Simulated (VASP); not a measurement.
# CaSe (F-43m) in VASP: notebook

The runs below take CaSe through single point, with PBE.

Everything below comes from runs of VASP 6.6.1. Logs are shortened: lines on timing, memory, paths and dates and some standing lists are left out, and cuts for length are marked.

**1. The cell of the first run**

Symmetry: F-43m, No. 216, cubic system. Conventional cell: a = 6.383 Å, b = 6.383 Å, c = 6.383 Å, α = 90.00°, β = 90.00°, γ = 90.00°. Ca (site symmetry -43m) has 4 Se at 2.76 Å within 3.6 Å. Se (site symmetry -43m) has 4 Ca at 2.76 Å within 3.6 Å.

**2. Single point, PBE (Mg replaced by Ca, lengths x 1.080, strained)**

Contents of INCAR:

```
PREC = Accurate ; ENCUT = 500
EDIFF = 1E-6 ; ISMEAR = 0
SIGMA = 0.1 ; LREAL = False
LASPH = True ; NELM = 120
ALGO = Normal ; ISIF = 2
LWAVE = False ; LCHARG = True
GGA = PE ; LELF = True
LVHAR = True ; NBANDS = 15
GGA_COMPAT = False
```

Contents of KPOINTS:

```
Automatic mesh
0
Gamma
  6 6 6
```

Contents of POSCAR:

```
CaSe
1.0
    0.0000000000      3.1916075089      3.1916075089
    3.1916075089      0.0000000000      3.1916075089
    3.1916075089      3.1916075089      0.0000000000
Ca Se
1 1
Direct
    0.0000000000      0.0000000000      0.0000000000
    0.2500000000      0.2500000000      0.2500000000
```

Potentials or basis: VASP PAW PBE potentials, release 64 (Ca_sv, Se).

Run with:

```sh
$ cat potpaw_PBE.64/Ca_sv/POTCAR potpaw_PBE.64/Se/POTCAR > POTCAR
$ mpirun -np 1 vasp_std > vasp.out
```

OUTCAR:

```text
PREC = Accurate
   ENCUT = 500
   EDIFF = 1E-6
   ISMEAR = 0
   LREAL = False
   LASPH = True
   NELM = 120
   ISIF = 2
   GGA = PE

 ion  position               nearest neighbor table
   1  0.000  0.000  0.000-   2 2.76   2 2.76   2 2.76   2 2.76
   2  0.250  0.250  0.250-   1 2.76   1 2.76   1 2.76   1 2.76

  LATTYP: Found a face centered cubic cell.
 ALAT       =     6.3832150178

  Lattice vectors:

 A1 = (   0.0000000000,   3.1916075089,   3.1916075089)
 A2 = (   3.1916075089,   0.0000000000,   3.1916075089)
 A3 = (   3.1916075089,   3.1916075089,   0.0000000000)

Analysis of symmetry for initial positions (statically):
=====================================================================
 Subroutine PRICEL returns:
 Original cell was already a primitive cell.

 Routine SETGRP: Setting up the symmetry group for a
 face centered cubic supercell.

 Subroutine GETGRP returns: Found 24 space group operations
 (whereof 24 operations were pure point group operations)
 out of a pool of 48 trial point group operations.

The static configuration has the point symmetry T_d .

Analysis of symmetry for dynamics (positions and initial velocities):
=====================================================================
 Subroutine PRICEL returns:
 Original cell was already a primitive cell.

 Routine SETGRP: Setting up the symmetry group for a
 face centered cubic supercell.

 Subroutine GETGRP returns: Found 24 space group operations
 (whereof 24 operations were pure point group operations)
 out of a pool of 48 trial point group operations.

The dynamic configuration has the point symmetry T_d .

 Subroutine INISYM returns: Found 24 space group operations
 (whereof 24 operations are pure point group operations),
 and found     1 'primitive' translations

----------------------------------------------------------------------------------------

                                     Primitive cell

  volume of cell :      65.0217

  direct lattice vectors                    reciprocal lattice vectors
     0.000000000  3.191607509  3.191607509    -0.156660867  0.156660867  0.156660867
     3.191607509  0.000000000  3.191607509     0.156660867 -0.156660867  0.156660867
     3.191607509  3.191607509  0.000000000     0.156660867  0.156660867 -0.156660867

  length of vectors
     4.513614625  4.513614625  4.513614625     0.271344581  0.271344581  0.271344581

  position of ions in fractional coordinates (direct lattice)
     0.000000000  0.000000000  0.000000000
     0.250000000  0.250000000  0.250000000

  ion indices of the primitive-cell ions
   primitive index   ion index
                 1           1
                 2           2

----------------------------------------------------------------------------------------

 KPOINTS: Automatic mesh

Automatic generation of k-mesh.
 Grid dimensions read from file:
 generate k-points for:    6    6    6

 Generating k-lattice:

  Cartesian coordinates                     Fractional coordinates (reciprocal lattice)
    -0.026110145  0.026110145  0.026110145     0.166666667  0.000000000  0.000000000
     0.026110145 -0.026110145  0.026110145     0.000000000  0.166666667  0.000000000
     0.026110145  0.026110145 -0.026110145     0.000000000  0.000000000  0.166666667

  Length of vectors
     0.045224097  0.045224097  0.045224097

  Shift w.r.t. Gamma in fractional coordinates (k-lattice)
     0.000000000  0.000000000  0.000000000

 Subroutine IBZKPT returns following result:
 ===========================================

 Found     16 irreducible k-points:

 Following reciprocal coordinates:
            Coordinates               Weight
  0.000000  0.000000  0.000000      1.000000
  0.166667  0.000000  0.000000      8.000000
  0.333333  0.000000  0.000000      8.000000
  0.500000  0.000000  0.000000      4.000000
  0.166667  0.166667  0.000000      6.000000
  0.333333  0.166667  0.000000     24.000000
[... 8 lines left out ...]
 -0.333333  0.333333  0.166667     24.000000
 -0.333333  0.500000  0.166667     12.000000
   k-points           NKPTS =     16   k-points in BZ     NKDIM =     16   number of bands    NBANDS=     15
   number of dos      NEDOS =    301   number of ions     NIONS =      2
   total plane-waves  NPLWV =  46656
   dimension x,y,z NGX =    36 NGY =   36 NGZ =   36
   dimension x,y,z NGXF=    72 NGYF=   72 NGZF=   72
   ions per type =               1   1
   NGX,Y,Z   is equivalent  to a cutoff of  13.26, 13.26, 13.26 a.u.
   NGXF,Y,Z  is equivalent  to a cutoff of  26.52, 26.52, 26.52 a.u.
 SYSTEM =  unknown system
   PREC   = accura    normal or accurate (medium, high low for compatibility)
   ISTART =      0    job   : 0-new  1-cont  2-samecut
   ICHARG =      2    charge: 1-file 2-atom 10-const
   ISPIN  =      1    spin polarized calculation?
   LNONCOLLINEAR =      F non collinear calculations
   LSORBIT =      F    spin-orbit coupling
   LASPH  =      T    aspherical Exc in radial PAW
   ENCUT  =  500.0 eV  36.75 Ry    6.06 a.u.   8.23  8.23  8.23*2*pi/ulx,y,z
   NELM   =    120;   NELMIN=  2; NELMDL= -5     # of ELM steps
   EDIFF  = 0.1E-05   stopping-criterion for ELM
   LREAL  =      F    real-space projection
   EDIFFG = 0.1E-04   stopping-criterion for IOM
   NSW    =      0    number of steps for IOM
   IBRION =     -1    ionic relax: 0-MD 1-quasi-New 2-CG
   NFREE  =      0    steps in history (QN), initial steepest desc. (CG)
   ISIF   =      2    stress and relaxation
   ISYM   =      2    0-nonsym 1-usesym 2-fastsym
   POTIM  = 0.5000    time-step for ionic-motion
   TEBEG  =    0.0;   TEEND  =   0.0 temperature during run
   PSTRESS=    0.0 pullay stress
   NELECT =      16.0000    total number of electrons
   NUPDOWN=      -1.0000    fix difference up-down
   EMIN   =  10.00;   EMAX   =-10.00  energy-range for DOS
   EFERMI =   0.00;   METHOD = LEGACY
   ISMEAR =     0;   SIGMA  =   0.10  broadening in eV -4-tet -1-fermi 0-gaus
   EFERMI_NEDOS =   21; number of points for ismear=-14 and -15
   IALGO  =     38    algorithm
   IMIX   =      4    mixing-type and parameters
     AMIX     =   0.40;   BMIX     =  1.00
     AMIX_MAG =   1.60;   BMIX_MAG =  1.00
  volume/ion in A,a.u.               =      32.51       219.39
  Fermi-wavevector in a.u.,A,eV,Ry     =   1.025877  1.938627 14.319096  1.052424
  Thomas-Fermi vector in A             =   2.159740
   LORBIT       =      0    0 simple, 1 ext, 2 COOP (PROOUT), +10 PAW based schemes
   GGA     = PE    functional components
   LHFCALC =     F    Hartree Fock is set to
   AEXX    =    0.0000 exact exchange contribution
   IVDW    =     0    specifies the selected vdW correction
   LEPSILON=     F    determine dielectric tensor
   LRPA    =     F    only Hartree local field effects (RPA)
 non-spin polarized calculation
 Gauss-broadening in eV      SIGMA  =   0.10
  energy-cutoff  :      500.00
  volume of cell :       65.02
 maximum number of plane-waves:      1676
 NGX is ok and might be reduce to    36
   NGX = 17   NGY = 17   NGZ = 17

 number of electron      15.9999998 magnetization

 Free energy of the ion-electron system (eV)
  ---------------------------------------------------
  ext. energy  EPLUGINS =         0.00000000
  ---------------------------------------------------
  free energy    TOTEN  =        -8.89389429 eV

  energy without entropy =       -8.89389429  energy(sigma->0) =       -8.89389429

 E-fermi :   0.6371     XC(G=0):  -7.9324

 val. band max:        0.0389088655   @ k =  -0.3333   0.3333   0.0000
 cond. band min:       3.4922488750   @ k =   0.0000   0.0000   0.0000
 fundamental gap:      3.4533400096
 Fermi energy:         0.6370952668

 k-point     1 :       0.0000    0.0000    0.0000
  band No.  band energies     occupation
      1     -38.6874      2.00000
      2     -19.7261      2.00000
      3     -19.7261      2.00000
      4     -19.7261      2.00000
      5     -10.3979      2.00000
      6      -0.0993      2.00000
      7      -0.0993      2.00000
      8      -0.0993      2.00000
      9       3.4922      0.00000
     10       5.5978      0.00000
     11       5.5978      0.00000
     12       7.8662      0.00000
     13       7.8662      0.00000
     14       7.8662      0.00000
     15       9.5913      0.00000

 k-point     2 :       0.1667    0.0000    0.0000
  band No.  band energies     occupation
      1     -38.6866      2.00000
      2     -19.7434      2.00000
      3     -19.7282      2.00000
      4     -19.7282      2.00000
      5     -10.3167      2.00000
      6      -0.5238      2.00000
      7      -0.0676      2.00000
      8      -0.0676      2.00000
      9       4.2996      0.00000
     10       5.4621      0.00000
     11       5.4621      0.00000
     12       7.3756      0.00000
     13       7.8772      0.00000
     14       7.8772      0.00000
     15       8.8037      0.00000

 k-point     3 :       0.3333    0.0000    0.0000
  band No.  band energies     occupation
      1     -38.6852      2.00000
      2     -19.7774      2.00000
      3     -19.7322      2.00000
      4     -19.7322      2.00000
      5     -10.1526      2.00000
      6      -1.0781      2.00000
      7      -0.0135      2.00000
      8      -0.0135      2.00000
      9       5.3061      0.00000
     10       5.4874      0.00000
     11       5.4874      0.00000
     12       6.5217      0.00000
     13       7.2808      0.00000
     14       7.2808      0.00000
     15       8.5851      0.00000
[... 199 lines left out ...]
 k-point    15 :      -0.3333    0.3333    0.1667
  band No.  band energies     occupation
      1     -38.6837      2.00000
      2     -19.7889      2.00000
      3     -19.7530      2.00000
      4     -19.7415      2.00000
      5      -9.9905      2.00000
      6      -0.9000      2.00000
      7      -0.5672      2.00000
      8      -0.0021      2.00000
      9       4.1304      0.00000
     10       5.2418      0.00000
     11       5.9424      0.00000
     12       6.8449      0.00000
     13       7.1497      0.00000
     14       8.2303      0.00000
     15       9.6004      0.00000

 k-point    16 :      -0.3333    0.5000    0.1667
  band No.  band energies     occupation
      1     -38.6835      2.00000
      2     -19.7922      2.00000
      3     -19.7520      2.00000
      4     -19.7459      2.00000
      5      -9.9637      2.00000
      6      -1.0454      2.00000
      7      -0.3752      2.00000
      8      -0.0289      2.00000
      9       3.7640      0.00000
     10       5.1891      0.00000
     11       6.2127      0.00000
     12       6.5117      0.00000
     13       7.0847      0.00000
     14       8.9236      0.00000
     15       9.8644      0.00000

------------------------ aborting loop because EDIFF is reached ----------------------------------------

  FORCE on cell =-STRESS in cart. coord.  units (eV):
  Direction    XX          YY          ZZ          XY          YZ          ZX
  --------------------------------------------------------------------------------------
  -------------------------------------------------------------------------------------
  Total        1.5734335      1.5734335      1.5734335     -0.0000000      0.0000000      0.0000000
  in kB       38.7704241     38.7704241     38.7704241     -0.0000000      0.0000000      0.0000000
  external PRESSURE =      38.7704241 kB  Pullay stress =       0.0000000 kB

 VOLUME and BASIS-vectors are now :
 -----------------------------------------------------------------------------
  energy-cutoff  :      500.00
  volume of cell :       65.02
      direct lattice vectors                 reciprocal lattice vectors
     0.000000000  3.191607509  3.191607509    -0.156660867  0.156660867  0.156660867
     3.191607509  0.000000000  3.191607509     0.156660867 -0.156660867  0.156660867
     3.191607509  3.191607509  0.000000000     0.156660867  0.156660867 -0.156660867

 POSITION                                       TOTAL-FORCE (eV/Angst)
 -----------------------------------------------------------------------------------
      0.00000      0.00000      0.00000        -0.000000     -0.000000     -0.000000
      1.59580      1.59580      1.59580         0.000000      0.000000      0.000000
 -----------------------------------------------------------------------------------
    total drift:                                0.000000      0.000000     -0.000000

  FREE ENERGIE OF THE ION-ELECTRON SYSTEM (eV)
  ---------------------------------------------------
  free  energy   TOTEN  =        -8.8938942917 eV

  energy  without entropy=       -8.8938942917  energy(sigma->0) =       -8.89389429
```

It took 19 s on 1 thread of Intel Xeon Platinum 8375C at 2.90GHz (Ice Lake), shared host; peak memory 0.2 GiB.

What came out:

- Free energy: -8.8939 eV
- Pressure: 3.9 GPa
- Band gap on the k mesh: 3.45 eV (least direct gap 3.56 eV)

Caveat: the cell differs from its parent crystal (Mg replaced by Ca, lengths x 1.080, strained); the cell stands under pressure. A k mesh can miss the band edges.

**3. Single point, PBE (Mg replaced by Ca, lengths x 1.080, strained)**

Contents of INCAR:

```
PREC = Accurate
ENCUT = 500
EDIFF = 1E-6
ISMEAR = 0
SIGMA = 0.02
LREAL = False
LASPH = True
NELM = 120
ALGO = Normal
ISIF = 2
LWAVE = False
LCHARG = True
GGA = PE
LELF = True
LVHAR = True
NBANDS = 15
GGA_COMPAT = False
```

KPOINTS is that of step 2.

POSCAR is that of step 2.

Potentials or basis: VASP PAW PBE potentials, release 64 (Ca_sv, Se).

Run with:

```sh
$ cat potpaw_PBE.64/Ca_sv/POTCAR potpaw_PBE.64/Se/POTCAR > POTCAR
$ mpirun -np 1 vasp_std > vasp.out
```

Run time: 20 s. Hardware: 1 thread of Intel Xeon Platinum 8375C at 2.90GHz (Ice Lake), shared host; peak memory 0.2 GiB.

Results (log left out):

| Quantity | Value |
| --- | --- |
| Free energy | -8.8939 eV |
| Pressure | 3.9 GPa |
| Band gap on the k mesh | 3.45 eV (least direct gap 3.56 eV) |

Levels at points of the mesh, in eV from the valence-band top:
| k point | band 6 | band 7 | band 8 | band 9 | band 10 | band 11 |
| --- | --- | --- | --- | --- | --- | --- |
| (0.00, 0.00, 0.00) | -0.14 | -0.14 | -0.14 | 3.45 | 5.56 | 5.56 |
| (0.50, 0.00, 0.00) | -1.32 | -0.03 | -0.03 | 5.28 | 5.70 | 5.70 |
| (0.50, 0.50, 0.00) | -1.37 | -0.02 | -0.02 | 3.54 | 5.17 | 6.38 |

Caveat: the cell differs from its parent crystal (Mg replaced by Ca, lengths x 1.080, strained); the cell stands under pressure. A k mesh can miss the band edges.
